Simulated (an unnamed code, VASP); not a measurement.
# VRhBr2 in VASP and in the unnamed code

```
V Rh Br
1.0
     3.16647    0.00000    0.00000
    -1.58323    2.74224    0.00000
     0.00000    0.00000   16.20387
V Rh Br
2 2 4
Direct
  0.33333 0.66667 0.75000
  0.66667 0.33333 0.25000
  0.00000 0.00000 0.50000
  0.00000 0.00000 0.00000
  0.33333 0.66667 0.35917
  0.66667 0.33333 0.85917
  0.66667 0.33333 0.64083
  0.33333 0.66667 0.14083
```

Alike in both runs: functional PBE; k mesh 6 × 6 × 1; occupations gaussian, width 0.1 eV; collinear spin.

The unnamed code relaxed the structure, and its values are those at the end. VASP's run is a single point on that final structure, the one shown.

|  | VASP | unnamed code |
| --- | --- | --- |
| version | VASP 6.6.1 | unnamed code |
| potentials or method | VASP PAW PBE potentials, release 64 (V_sv, Rh_pv, Br) | scalar-relativistic, plane waves, PAW |
| plane-wave cutoff (eV) | 520 | 420 |
| valence electrons in the cell | 84 | 88 |

```csv
,VASP,unnamed code,unnamed code less VASP
gap on the k mesh at the Fermi level (eV),none,none,-
pressure (GPa),0.1,0.0,-0.09
rms of the force components (eV/Å),0.005,0.001,-0.0042
net moment per atom (μB),0.06,0.07,0.000
size of the moment on the site where the two differ most (μB),0.14,0.14,-0.009
```

Site moments also hang on the region over which each program counts them. A gap of «none» marks a metal or a gap that the smearing closes. VASP's potentials hold 84 valence electrons a cell and the unnamed code's 88, so a difference there can come from the potentials and not from the codes. The unnamed code's warnings: seeded moment not kept.

The k mesh is coarse, so the values compare programs but aren't converged.

How long it took:

- unnamed code: 146 s of wall time on 1 thread of an Arm Neoverse V2, started by `dft run input.yaml --threads 1 --pin off --max-ram 2560MiB --backend cpu --events-out ev --progress --plain --runs-dir out`.

Each run was timed once on a shared host, so it is rough. The unnamed code's time covers its whole relaxation, of 12 steps. The unnamed code was a development build.
